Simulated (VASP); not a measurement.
# InAs (F-43m) in VASP: further runs

InAs is run at these levels: LDA; tasks: single point, relaxation of the atoms.

All numbers are computed with VASP 6.6.1; they aren't measurements. Logs are shortened: lines on timing, memory, paths and dates and some standing lists are left out, and cuts for length are marked.

## (1) The cell of the first run

It takes space group F-43m (No. 216, cubic). The conventional cell has a = 5.966 Å, b = 5.966 Å, c = 5.966 Å, α = 90.00°, β = 90.00°, γ = 90.00°. Within 3.4 Å of In (site symmetry -43m) lie 4 As at 2.58 Å. As (site symmetry -43m) has 4 In at 2.58 Å within 3.4 Å.

## (2) Single point, LDA (strained cell)

Contents of INCAR:

```
SYSTEM = InAs
PREC = Accurate ; ENCUT = 500
EDIFF = 1E-6 ; ISMEAR = 0
SIGMA = 0.1 ; LREAL = .FALSE.
LASPH = .TRUE. ; NELM = 120
ALGO = Normal ; ISIF = 2
LWAVE = .FALSE. ; LCHARG = .FALSE.
GGA = CA ; NBANDS = 16
GGA_COMPAT = .FALSE.
```

Contents of KPOINTS:

```
regular mesh
0
G
  10 10 10
  0 0 0
```

Contents of POSCAR:

```
InAs
1.0
    0.0000000000      2.9830783314      2.9830783314
    2.9830783314      0.0000000000      2.9830783314
    2.9830783314      2.9830783314      0.0000000000
In As
1 1
Direct
    0.0000000000      0.0000000000      0.0000000000
    0.2500000000      0.2500000000      0.2500000000
```

Potentials or basis: VASP PAW LDA potentials, release 64 (In_d, As).

The run is started by

```
$ cat potpaw_LDA.64/In_d/POTCAR potpaw_LDA.64/As/POTCAR > POTCAR
$ mpirun -np 1 vasp_std > vasp.out
```

OUTCAR:

```text
SYSTEM = InAs
   PREC = Accurate
   ENCUT = 500
   EDIFF = 1E-6
   ISMEAR = 0
   LREAL = .FALSE.
   LASPH = .TRUE.
   NELM = 120
   ISIF = 2
   GGA = CA

 ion  position               nearest neighbor table
   1  0.000  0.000  0.000-   2 2.58   2 2.58   2 2.58   2 2.58
   2  0.250  0.250  0.250-   1 2.58   1 2.58   1 2.58   1 2.58

  LATTYP: Found a face centered cubic cell.
 ALAT       =     5.9661566628

  Lattice vectors:

 A1 = (   0.0000000000,   2.9830783314,   2.9830783314)
 A2 = (   2.9830783314,   0.0000000000,   2.9830783314)
 A3 = (   2.9830783314,   2.9830783314,   0.0000000000)

Analysis of symmetry for initial positions (statically):
=====================================================================
 Subroutine PRICEL returns:
 Original cell was already a primitive cell.

 Routine SETGRP: Setting up the symmetry group for a
 face centered cubic supercell.

 Subroutine GETGRP returns: Found 24 space group operations
 (whereof 24 operations were pure point group operations)
 out of a pool of 48 trial point group operations.

The static configuration has the point symmetry T_d .

Analysis of symmetry for dynamics (positions and initial velocities):
=====================================================================
 Subroutine PRICEL returns:
 Original cell was already a primitive cell.

 Routine SETGRP: Setting up the symmetry group for a
 face centered cubic supercell.

 Subroutine GETGRP returns: Found 24 space group operations
 (whereof 24 operations were pure point group operations)
 out of a pool of 48 trial point group operations.

The dynamic configuration has the point symmetry T_d .

 Subroutine INISYM returns: Found 24 space group operations
 (whereof 24 operations are pure point group operations),
 and found     1 'primitive' translations

----------------------------------------------------------------------------------------

                                     Primitive cell

  volume of cell :      53.0914

  direct lattice vectors                    reciprocal lattice vectors
     0.000000000  2.983078331  2.983078331    -0.167612092  0.167612092  0.167612092
     2.983078331  0.000000000  2.983078331     0.167612092 -0.167612092  0.167612092
     2.983078331  2.983078331  0.000000000     0.167612092  0.167612092 -0.167612092

  length of vectors
     4.218709834  4.218709834  4.218709834     0.290312659  0.290312659  0.290312659

  position of ions in fractional coordinates (direct lattice)
     0.000000000  0.000000000  0.000000000
     0.250000000  0.250000000  0.250000000

  ion indices of the primitive-cell ions
   primitive index   ion index
                 1           1
                 2           2

----------------------------------------------------------------------------------------

 KPOINTS: regular mesh

Automatic generation of k-mesh.
 Grid dimensions read from file:
 generate k-points for:   10   10   10

 Generating k-lattice:

  Cartesian coordinates                     Fractional coordinates (reciprocal lattice)
    -0.016761209  0.016761209  0.016761209     0.100000000  0.000000000  0.000000000
     0.016761209 -0.016761209  0.016761209     0.000000000  0.100000000  0.000000000
     0.016761209  0.016761209 -0.016761209     0.000000000  0.000000000  0.100000000

  Length of vectors
     0.029031266  0.029031266  0.029031266

  Shift w.r.t. Gamma in fractional coordinates (k-lattice)
     0.000000000  0.000000000  0.000000000

 Subroutine IBZKPT returns following result:
 ===========================================

 Found     47 irreducible k-points:

 Following reciprocal coordinates:
            Coordinates               Weight
  0.000000  0.000000  0.000000      1.000000
  0.100000  0.000000  0.000000      8.000000
  0.200000  0.000000  0.000000      8.000000
  0.300000  0.000000  0.000000      8.000000
  0.400000  0.000000  0.000000      8.000000
  0.500000  0.000000  0.000000      4.000000
[... 16 lines left out ...]
  0.300000  0.300000  0.000000      6.000000
  0.400000  0.300000  0.000000     24.000000
 [... further k-points ...]
   k-points           NKPTS =     47   k-points in BZ     NKDIM =     47   number of bands    NBANDS=     16
   number of dos      NEDOS =    301   number of ions     NIONS =      2
   total plane-waves  NPLWV =  32768
   dimension x,y,z NGX =    32 NGY =   32 NGZ =   32
   dimension x,y,z NGXF=    64 NGYF=   64 NGZF=   64
   ions per type =               1   1
   NGX,Y,Z   is equivalent  to a cutoff of  12.61, 12.61, 12.61 a.u.
   NGXF,Y,Z  is equivalent  to a cutoff of  25.22, 25.22, 25.22 a.u.
 SYSTEM =  InAs
   PREC   = accura    normal or accurate (medium, high low for compatibility)
   ISTART =      0    job   : 0-new  1-cont  2-samecut
   ICHARG =      2    charge: 1-file 2-atom 10-const
   ISPIN  =      1    spin polarized calculation?
   LNONCOLLINEAR =      F non collinear calculations
   LSORBIT =      F    spin-orbit coupling
   LASPH  =      T    aspherical Exc in radial PAW
   ENCUT  =  500.0 eV  36.75 Ry    6.06 a.u.   7.69  7.69  7.69*2*pi/ulx,y,z
   NELM   =    120;   NELMIN=  2; NELMDL= -5     # of ELM steps
   EDIFF  = 0.1E-05   stopping-criterion for ELM
   LREAL  =      F    real-space projection
   EDIFFG = 0.1E-04   stopping-criterion for IOM
   NSW    =      0    number of steps for IOM
   IBRION =     -1    ionic relax: 0-MD 1-quasi-New 2-CG
   NFREE  =      0    steps in history (QN), initial steepest desc. (CG)
   ISIF   =      2    stress and relaxation
   ISYM   =      2    0-nonsym 1-usesym 2-fastsym
   POTIM  = 0.5000    time-step for ionic-motion
   TEBEG  =    0.0;   TEEND  =   0.0 temperature during run
   PSTRESS=    0.0 pullay stress
   NELECT =      18.0000    total number of electrons
   NUPDOWN=      -1.0000    fix difference up-down
   EMIN   =  10.00;   EMAX   =-10.00  energy-range for DOS
   EFERMI =   0.00;   METHOD = LEGACY
   ISMEAR =     0;   SIGMA  =   0.10  broadening in eV -4-tet -1-fermi 0-gaus
   EFERMI_NEDOS =   21; number of points for ismear=-14 and -15
   IALGO  =     38    algorithm
   IMIX   =      4    mixing-type and parameters
     AMIX     =   0.40;   BMIX     =  1.00
     AMIX_MAG =   1.60;   BMIX_MAG =  1.00
  volume/ion in A,a.u.               =      26.55       179.14
  Fermi-wavevector in a.u.,A,eV,Ry     =   1.141540  2.157197 17.729926  1.303113
  Thomas-Fermi vector in A             =   2.278240
   LORBIT       =      0    0 simple, 1 ext, 2 COOP (PROOUT), +10 PAW based schemes
   GGA     = CA    functional components
   LHFCALC =     F    Hartree Fock is set to
   AEXX    =    0.0000 exact exchange contribution
   IVDW    =     0    specifies the selected vdW correction
   LEPSILON=     F    determine dielectric tensor
   LRPA    =     F    only Hartree local field effects (RPA)
 non-spin polarized calculation
 Gauss-broadening in eV      SIGMA  =   0.10
  energy-cutoff  :      500.00
  volume of cell :       53.09
 maximum number of plane-waves:      1365
   NGX = 15   NGY = 15   NGZ = 15

 number of electron      18.0000004 magnetization

 Free energy of the ion-electron system (eV)
  ---------------------------------------------------
  ext. energy  EPLUGINS =         0.00000000
  ---------------------------------------------------
  free energy    TOTEN  =        -9.01749263 eV

  energy without entropy =       -9.01729717  energy(sigma->0) =       -9.01739490

 E-fermi :   4.8009     XC(G=0):  -9.5860

 val. band max:        4.7624658573   @ k =   0.0000   0.0000   0.0000
 cond. band min:       5.6579498661   @ k =   0.5000   0.0000   0.0000
 fundamental gap:      0.8954840088
 Fermi energy:         4.8009009617

 k-point     1 :       0.0000    0.0000    0.0000
  band No.  band energies     occupation
      1      -9.6865      2.00000
      2      -9.6865      2.00000
      3      -9.6865      2.00000
      4      -9.5400      2.00000
      5      -9.5400      2.00000
      6      -7.4218      2.00000
[... 8 lines left out ...]
     15      14.5873      0.00000
     16      14.5873      0.00000

 k-point     2 :       0.1000    0.0000    0.0000
  band No.  band energies     occupation
      1      -9.7032      2.00000
      2      -9.6820      2.00000
      3      -9.6820      2.00000
      4      -9.5402      2.00000
      5      -9.5402      2.00000
      6      -7.3086      2.00000
[... 8 lines left out ...]
     15      13.7798      0.00000
     16      13.7798      0.00000

 k-point     3 :       0.2000    0.0000    0.0000
  band No.  band energies     occupation
      1      -9.7441      2.00000
      2      -9.6710      2.00000
      3      -9.6710      2.00000
      4      -9.5398      2.00000
      5      -9.5398      2.00000
      6      -6.9877      2.00000
[... 8 lines left out ...]
     15      13.3022      0.00000
     16      13.3022      0.00000

 k-point     4 :       0.3000    0.0000    0.0000
  band No.  band energies     occupation
      1      -9.7902      2.00000
      2      -9.6594      2.00000
      3      -9.6594      2.00000
      4      -9.5372      2.00000
      5      -9.5372      2.00000
      6      -6.5189      2.00000
[... 8 lines left out ...]
     15      13.6099      0.00000
     16      13.6099      0.00000

 k-point     5 :       0.4000    0.0000    0.0000
  band No.  band energies     occupation
      1      -9.8247      2.00000
      2      -9.6521      2.00000
      3      -9.6521      2.00000
      4      -9.5329      2.00000
      5      -9.5329      2.00000
      6      -6.0364      2.00000
[... 8 lines left out ...]
     15      14.6348      0.00000
     16      14.6348      0.00000

 k-point     6 :       0.5000    0.0000    0.0000
  band No.  band energies     occupation
      1      -9.8374      2.00000
      2      -9.6497      2.00000
      3      -9.6497      2.00000
      4      -9.5308      2.00000
      5      -9.5308      2.00000
      6      -5.8087      2.00000
[... 8 lines left out ...]
     15      15.6113      0.00000
     16      15.6113      0.00000

 k-point     7 :       0.1000    0.1000    0.0000
  band No.  band energies     occupation
      1      -9.7133      2.00000
      2      -9.6777      2.00000
      3      -9.6777      2.00000
      4      -9.5435      2.00000
      5      -9.5375      2.00000
      6      -7.2713      2.00000
[... 8 lines left out ...]
     15      13.1388      0.00000
     16      14.6942      0.00000

 k-point     8 :       0.2000    0.1000    0.0000
  band No.  band energies     occupation
      1      -9.7464      2.00000
      2      -9.6687      2.00000
      3      -9.6666      2.00000
      4      -9.5467      2.00000
      5      -9.5351      2.00000
      6      -7.0203      2.00000
[... 8 lines left out ...]
     15      13.9579      0.00000
     16      14.2620      0.00000

 k-point     9 :       0.3000    0.1000    0.0000
  band No.  band energies     occupation
      1      -9.7874      2.00000
      2      -9.6588      2.00000
      3      -9.6543      2.00000
      4      -9.5469      2.00000
      5      -9.5323      2.00000
      6      -6.5986      2.00000
[... 8 lines left out ...]
     15      13.8840      0.00000
     16      14.3182      0.00000
[... 172 lines left out ...]
 k-point    19 :       0.5000    0.2000    0.0000
  band No.  band energies     occupation
      1      -9.8522      2.00000
      2      -9.6376      2.00000
      3      -9.6276      2.00000
      4      -9.5511      2.00000
      5      -9.5270      2.00000
      6      -5.6485      2.00000
[... 8 lines left out ...]
     15      15.5796      0.00000
     16      15.7934      0.00000

 k-point    20 :      -0.4000    0.2000    0.0000
  band No.  band energies     occupation
      1      -9.8506      2.00000
      2      -9.6398      2.00000
      3      -9.6303      2.00000
      4      -9.5429      2.00000
      5      -9.5337      2.00000
      6      -5.5849      2.00000
[... 8 lines left out ...]
     15      14.3004      0.00000
     16      15.3167      0.00000

 k-point    21 :      -0.3000    0.2000    0.0000
  band No.  band energies     occupation
      1      -9.8330      2.00000
      2      -9.6434      2.00000
      3      -9.6390      2.00000
      4      -9.5416      2.00000
      5      -9.5372      2.00000
      6      -5.9031      2.00000
[... 8 lines left out ...]
     15      14.4243      0.00000
     16      15.8217      0.00000

 k-point    22 :      -0.2000    0.2000    0.0000
  band No.  band energies     occupation
      1      -9.8038      2.00000
      2      -9.6525      2.00000
      3      -9.6496      2.00000
      4      -9.5453      2.00000
      5      -9.5349      2.00000
      6      -6.3608      2.00000
[... 8 lines left out ...]
     15      14.6197      0.00000
     16      15.4357      0.00000

 k-point    23 :       0.3000    0.3000    0.0000
  band No.  band energies     occupation
      1      -9.8400      2.00000
      2      -9.6250      2.00000
      3      -9.6250      2.00000
      4      -9.5693      2.00000
      5      -9.5227      2.00000
      6      -6.2221      2.00000
[... 8 lines left out ...]
     15      15.5046      0.00000
     16      16.7657      0.00000

 k-point    24 :       0.4000    0.3000    0.0000
  band No.  band energies     occupation
      1      -9.8638      2.00000
      2      -9.6165      2.00000
      3      -9.6134      2.00000
      4      -9.5726      2.00000
      5      -9.5201      2.00000
      6      -5.8381      2.00000
[... 8 lines left out ...]
     15      15.9838      0.00000
     16      16.9559      0.00000

 [... further k-points ...]
[... 5 lines left out ...]
  --------------------------------------------------------------------------------------
  -------------------------------------------------------------------------------------
  Total        0.6983862      0.6983862      0.6983862      0.0000000      0.0000000      0.0000000
  in kB       21.0757128     21.0757128     21.0757128      0.0000000      0.0000000      0.0000000
  external PRESSURE =      21.0757128 kB  Pullay stress =       0.0000000 kB

 VOLUME and BASIS-vectors are now :
 -----------------------------------------------------------------------------
  energy-cutoff  :      500.00
  volume of cell :       53.09
      direct lattice vectors                 reciprocal lattice vectors
     0.000000000  2.983078331  2.983078331    -0.167612092  0.167612092  0.167612092
     2.983078331  0.000000000  2.983078331     0.167612092 -0.167612092  0.167612092
     2.983078331  2.983078331  0.000000000     0.167612092  0.167612092 -0.167612092

 POSITION                                       TOTAL-FORCE (eV/Angst)
 -----------------------------------------------------------------------------------
      0.00000      0.00000      0.00000        -0.000000     -0.000000     -0.000000
      1.49154      1.49154      1.49154         0.000000      0.000000      0.000000
 -----------------------------------------------------------------------------------
    total drift:                               -0.000000     -0.000000     -0.000000

  FREE ENERGIE OF THE ION-ELECTRON SYSTEM (eV)
  ---------------------------------------------------
  free  energy   TOTEN  =        -9.0174926277 eV

  energy  without entropy=       -9.0172971727  energy(sigma->0) =       -9.01739490
```

It took 37 s on 1 thread of Intel Xeon 8259CL, shared host; peak memory 0.18 GiB.

What came out:

| Property | Result |
| --- | --- |
| Free energy | -9.0175 eV |
| Pressure | 2.1 GPa |
| Band gap on the k mesh | zero (filled and empty bands touch) |

Caveat: the cell differs from its parent crystal (strained cell); semilocal functionals underestimate gaps, and a narrow one can read as zero; spin-orbit coupling is left out, which moves the levels of the heavy elements.

(Continued in part 2 of 3.)

The gap in the log of VASP goes by the Fermi energy; the results here count the filled bands.